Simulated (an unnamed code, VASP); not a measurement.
# One calculation of Cu3O2, two programs

```xyz
5
Lattice="2.9625 1.7104 2.1977 -2.9625 1.7104 2.1977 0.0000 -3.4208 2.1977" Properties=species:S:1:pos:R:3 pbc="T T T"
Cu   -1.4813   -0.8552    2.1977
Cu    1.4813   -0.8552    2.1977
Cu    0.0000    1.7104    2.1977
O     0.0000    0.0000    1.5621
O     0.0000    0.0000    5.0311
```

Change from the starting cell: species swapped into the Ni3Se2 type (R32, No. 155).

Alike in both runs: functional PBE; k mesh 12 × 12 × 12; occupations gaussian, width 0.1 eV; no spin polarisation.

The unnamed code relaxed the structure, and its values are those at the end. VASP's run is a single point on that final structure, the one shown.

|  | VASP | unnamed code |
| --- | --- | --- |
| version | VASP 6.6.1 | unnamed code |
| potentials or method | VASP PAW PBE potentials, release 64 (Cu, O) | scalar-relativistic, plane waves, PAW |
| plane-wave cutoff (eV) | 520 | 420 |
| valence electrons in the cell | 45 | 69 |

The unnamed code gave:

```
gap on the k mesh at the Fermi level (eV) : none
pressure (GPa)                            : 0.0
rms of the force components (eV/Å)        : 0.001
```

Task: Estimate VASP's values.

Result: gap on the k mesh at the Fermi level (eV): none; pressure (GPa): 0.8; rms of the force components (eV/Å): 0.030.

A gap of «none» marks a metal or a gap that the smearing closes. VASP's potentials hold 45 valence electrons a cell and the unnamed code's 69, so a difference there can come from the potentials and not from the codes.

Cost of the runs:

- unnamed code: 114 s of wall time on 1 thread of an Arm Neoverse V2, started by `dft run input.yaml --threads 1 --pin off --max-ram 2560MiB --backend cpu --events-out ev --progress --plain --runs-dir out`.

Each time is that of a single run on a host shared with other jobs, which can slow it. The unnamed code's time covers its whole relaxation, of 4 steps. The unnamed code was a development build.
